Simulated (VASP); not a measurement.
Write the native input for VASP 6.6.1 that does the following.

```
Task                   : single point
Functional             : PBE
Potentials or basis    : VASP PAW PBE potentials, release 64 (Ni_sv_GW, Fe_sv)
Cutoff                 : 690 eV
k mesh                 : 8 × 8 × 8
Occupations            : fermi-dirac, width 0.05 eV
Spin                   : collinear spin, ferromagnetic start
Starting moments       : [1.0, 1.0, 1.0, 3.0] μB
Dipole correction      : no
Further INCAR settings : ALGO = Normal; EDIFF = 1e-06; NBANDS = 47
```

The structure of FeNi3 lies in POSCAR:

```
FeNi3
1.0
    3.5450000000      0.0000000000      0.0000000000
    0.0000000000      3.5450000000      0.0000000000
    0.0000000000      0.0000000000      3.5450000000
Ni Fe
3 1
Direct
    0.5000000000      0.5000000000      0.0000000000
    0.5000000000      0.0000000000      0.5000000000
    0.0000000000      0.5000000000      0.5000000000
    0.0000000000      0.0000000000      0.0000000000
```

One way to write it, as run:

INCAR

```
PREC = Accurate
ENCUT = 690
EDIFF = 1E-6
ISMEAR = -1
SIGMA = 0.05
LREAL = False
LASPH = True
NELM = 200
ALGO = Normal
ISIF = 2
LWAVE = False
LCHARG = False
ISPIN = 2
MAGMOM = 1 1 1 3
LORBIT = 11
LMAXMIX = 4
GGA = PE
NBANDS = 47
GGA_COMPAT = False
```

KPOINTS

```
Automatic mesh
0
Gamma
  8 8 8
```

Potentials or basis: VASP PAW PBE potentials, release 64 (Ni_sv_GW, Fe_sv).

Command:

```bash
$ cat potpaw_PBE.64/Ni_sv_GW/POTCAR potpaw_PBE.64/Fe_sv/POTCAR > POTCAR
$ mpirun -np 1 vasp_std > vasp.out
```

Results of the run:

The pressure is -1.2 GPa, the net moment is 4.89 μB per cell and the site moments are Ni +0.71; Fe +2.84 μB. The valence electrons inside the program's atomic spheres are Ni 16.36; Fe 13.67.

Run time: 5.9 min on 1 thread of Intel(R) Xeon(R) Platinum 8259CL CPU @ 2.50GHz (Skylake/Cascade Lake), with other jobs on the host, peak memory 0.32 GiB.
